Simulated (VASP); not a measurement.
A run of VASP 6.6.1 is set up as follows.

The input POSCAR:

```
InP
1.0
   -0.0147683714      2.9462900920      2.9462900920
    2.9462900920     -0.0147683714      2.9462900920
    2.9462900920      2.9462900920     -0.0147683714
In P
1 1
Direct
    0.0004159394      0.0004159394      0.0004159394
    0.7495840606      0.7495840606      0.7495840606
```

The input INCAR.step1:

```
PREC = Accurate
ENCUT = 550
ISMEAR = 0
SIGMA = 0.01
LREAL = False
LASPH = True
NELM = 120
NBANDS = 16
GGA = PE
ALGO = Normal
EDIFF = 1E-5
LWAVE = True
LCHARG = False
GGA_COMPAT = False
```

File INCAR.step2:

```
PREC = Accurate
ENCUT = 550
EDIFF = 1E-6
ISMEAR = 0
SIGMA = 0.01
LREAL = False
LASPH = True
NELM = 120
ALGO = Normal
ISIF = 2
LWAVE = False
LCHARG = False
METAGGA = R2SCAN
LMIXTAU = True
NBANDS = 16
ISTART = 1
GGA_COMPAT = False
```

Contents of KPOINTS:

```
Automatic mesh
0
Gamma
  6 6 6
```

Potentials or basis: VASP PAW PBE potentials, release 64 (In_d, P).

Command:

```sh
$ cat potpaw_PBE.64/In_d/POTCAR potpaw_PBE.64/P/POTCAR > POTCAR
$ cp INCAR.step1 INCAR
$ mpirun -np 1 vasp_std > vasp.out
$ cp INCAR.step2 INCAR
$ mpirun -np 1 vasp_std > vasp.out
```

Task: Predict the band gap on the k mesh.

Result: 1.00 eV.

Task: Predict the pressure.

Result: -0.1 GPa.

Stress tensor (GPa, compression positive):
```
-0.13  0.23  0.23
 0.23 -0.13  0.23
 0.23  0.23 -0.13
```

Caveat: the cell differs from its parent crystal (equal xy, yz and zx engineering shears of -0.5 %); the PAW data sets were made with another functional, which shifts forces and pressure a little; spin-orbit coupling is left out, which moves the levels of the heavy elements.

Time and hardware: the r2SCAN single point behind this (2 atoms in its input) took 1.8 min (wall time) on one MPI rank of Intel Xeon 8481C. The host was shared, so the time is rough.
